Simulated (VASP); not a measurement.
Write the native input for VASP 6.6.1 that does the following.

```yaml
Task: relaxation of shape and atoms at fixed volume
Functional: PBE
Potentials_or_basis: VASP PAW PBE potentials, release 64 (Cd, Se)
Cutoff: 500 eV
k_mesh: 9 × 9 × 6
Occupations: gaussian, width 0.02 eV
Spin: no spin polarisation
Dipole_correction: no
Further_INCAR_settings: ALGO = Normal; EDIFF = 1e-07; IBRION = 2; EDIFFG = -0.01; NSW = 50; ISIF = 4
```

The structure of CdSe lies in POSCAR:

```
CdSe
1.0
    4.4686253032      0.0000000000      0.0000000000
   -2.2343126516      3.8699430325      0.0000000000
    0.0000000000      0.0000000000      7.2946445476
Cd Se
2 2
Direct
    0.3333333333      0.6666666667      0.0046359461
    0.6666666667      0.3333333333      0.5046359461
    0.3333333333      0.6666666667      0.3803640539
    0.6666666667      0.3333333333      0.8803640539
```

The input as run:

INCAR

```
SYSTEM = CdSe
  PREC = Accurate
  ENCUT = 500
  EDIFF = 1E-7
  ISMEAR = 0
  SIGMA = 0.02
  LREAL = .False.
  LASPH = .True.
  NELM = 120
  ALGO = Normal
  ISIF = 4
  LWAVE = .False.
  LCHARG = .False.
  GGA = PE
  IBRION = 2
  NSW = 50
  EDIFFG = -0.01
  GGA_COMPAT = .False.
  NELMIN = 4
```

KPOINTS

```
Automatic mesh
0
Gamma
  9 9 6
  0 0 0
```

Potentials or basis: VASP PAW PBE potentials, release 64 (Cd, Se).

Launch:

```sh
$ cat potpaw_PBE.64/Cd/POTCAR potpaw_PBE.64/Se/POTCAR > POTCAR
$ mpirun -np 1 vasp_std > vasp.out
```

It gave:

```
Pressure after relaxing      : -2.1 GPa
Largest force after relaxing : 0.004 eV/Å
Band gap on the k mesh       : 0.41 eV
```

Caveat: the relaxation stopped at its first step, so nothing moved; semilocal functionals underestimate gaps, and a narrow one can read as zero.

Wall time 4.3 min on 1 thread of Oxide Virtual Turin-like Processor, on a shared host, peak memory 0.28 GiB.
